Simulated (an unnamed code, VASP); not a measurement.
**Two plane-wave programs on WS2**

The input POSCAR:

```
WS2
1.0
    3.1842228900      0.0000000000      0.0000000000
   -1.5921114500      2.7576179200      0.0000000000
    0.0000000000      0.0000000000     12.9782823600
W S
2 4
Direct
    0.3333333300      0.6666666700      0.2500000000
    0.6666666700      0.3333333300      0.7500000000
    0.3333333300      0.6666666700      0.6298049400
    0.6666666700      0.3333333300      0.1298049400
    0.3333333300      0.6666666700      0.8701950600
    0.6666666700      0.3333333300      0.3701950600
```

File INCAR.step1:

```
SYSTEM = WS2
PREC = Accurate
ENCUT = 520
ISMEAR = 0
SIGMA = 0.1
LREAL = .FALSE.
LASPH = .TRUE.
NELM = 60
NBANDS = 35
GGA = PE
ALGO = Normal
EDIFF = 1E-4
LWAVE = .TRUE.
LCHARG = .FALSE.
```

Contents of INCAR.step2:

```
SYSTEM = WS2
PREC = Accurate
ENCUT = 520
EDIFF = 1E-6
ISMEAR = 0
SIGMA = 0.1
LREAL = .FALSE.
LASPH = .TRUE.
NELM = 60
ALGO = Normal
ISIF = 2
LWAVE = .FALSE.
LCHARG = .FALSE.
METAGGA = R2SCAN
LMIXTAU = .TRUE.
NBANDS = 35
ISTART = 1
```

The input KPOINTS:

```
Automatic mesh
0
G
  6 6 2
  0 0 0
```

Input for the unnamed code:

```yaml
crystal:
  lattice:
    - [3.18422289, 0.0, 0.0]
    - [-1.59211145, 2.75761792, 0.0]
    - [0.0, 0.0, 12.97828236]
  atoms:
    - { symbol: W, position: [0.33333333, 0.66666667, 0.25] }
    - { symbol: W, position: [0.66666667, 0.33333333, 0.75] }
    - { symbol: S, position: [0.33333333, 0.66666667, 0.62980494] }
    - { symbol: S, position: [0.66666667, 0.33333333, 0.12980494] }
    - { symbol: S, position: [0.33333333, 0.66666667, 0.87019506] }
    - { symbol: S, position: [0.66666667, 0.33333333, 0.37019506] }
basis:
  ecutwfc: 500
kpoints:
  mp_grid: { grid: [6, 6, 2] }
hamiltonian:
  xc: r2scan
scf:
  occupations: { method: gaussian, width: 0.1 }
output:
  forces: true
  stress: true
  eigenvalues: true
```

Alike in both runs: task single point; functional r2SCAN; k mesh 6 × 6 × 2; occupations gaussian, width 0.1 eV; no spin polarisation.

```csv
,VASP,unnamed code
version,VASP 6.6.1,unnamed code
potentials or method,"VASP PAW PBE potentials, release 64 (W_sv, S)","scalar-relativistic, plane waves, PAW"
plane-wave cutoff (eV),520,500
valence electrons in the cell,52,52
```

The unnamed code gave:

| Item | Value |
| --- | --- |
| gap on the k mesh at the Fermi level (eV) | 1.34 |
| least direct gap on the mesh (eV) | 1.86 |
| pressure (GPa) | -0.2 |
| traceless stress, the component that is largest in VASP (GPa) | 0.13 |
| rms of the force components (eV/Å) | 0.013 |

Q: Which values does VASP return?

A: gap on the k mesh at the Fermi level (eV): 1.35; least direct gap on the mesh (eV): 1.87; pressure (GPa): -0.1; traceless stress, the component that is largest in VASP (GPa): 0.07; rms of the force components (eV/Å): 0.003.

VASP's potentials were made for PBE, not for r2SCAN. Atom by atom the forces differ by 0.010 eV/Å (rms over components).

Neither program's run includes spin-orbit coupling.

How long it took:

- unnamed code: 2.5 s of wall time on 8 threads of an AMD EPYC 7R43 (Zen 3), started by `dft run input.yaml --threads 8 --pin off --max-ram 20480MiB --backend cpu --events-out ev --progress --plain --runs-dir out`.

Each run was timed once on a shared host, so it is rough. A run may also have computed things that aren't shown. The unnamed code was a development build.
